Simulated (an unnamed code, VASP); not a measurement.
Ti in VASP and in the unnamed code

```xyz
2
Lattice="2.9146 0.0000 0.0000 0.0000 2.9146 0.0000 0.0000 0.0000 4.1003" Properties=species:S:1:pos:R:3 pbc="T T T"
Ti    1.4573    0.0000    2.0501
Ti    0.0000    1.4573    0.0000
```

Alike in both runs: task relaxation of cell and atoms; functional r2SCAN; k mesh 12 × 12 × 8; occupations gaussian, width 0.1 eV; no spin polarisation.

```csv
,VASP,unnamed code
version,VASP 6.6.1,unnamed code
potentials or method,"VASP PAW PBE potentials, release 64 (Ti_sv)","scalar-relativistic, plane waves, PAW"
plane-wave cutoff (eV),550,500
valence electrons in the cell,24,24
```

The unnamed code gave:

```
gap on the k mesh at the Fermi level, each at its own relaxed structure (eV)  : none
relaxed volume (Å³/atom)                                                      : 17.36
relaxed length of the cell vector where the two differ most in proportion (Å) : 4.170
```

Task: Estimate VASP's values.

Result: gap on the k mesh at the Fermi level, each at its own relaxed structure (eV): none; relaxed volume (Å³/atom): 17.45; relaxed length of the cell vector where the two differ most in proportion (Å): 4.106.

VASP's potentials were made for PBE, not for r2SCAN. A gap of «none» marks a metal or a gap that the smearing closes.

Time and hardware:

|  | VASP | unnamed code |
| --- | --- | --- |
| wall time | not given | 45 s |
| run on | 1 core | 2 threads |
| processor | virtual AMD Turin | Arm Neoverse V1 |
| launch command | `mpirun -np 1 vasp_std > vasp.out` | `dft run input.yaml --threads 2 --pin off --max-ram 5120MiB --backend cpu --events-out ev --progress --plain --runs-dir out` |

Each time is that of a single run on a shared host, so it is rough. The unnamed code's time covers its whole relaxation, of 8 steps. The unnamed code was a development build.
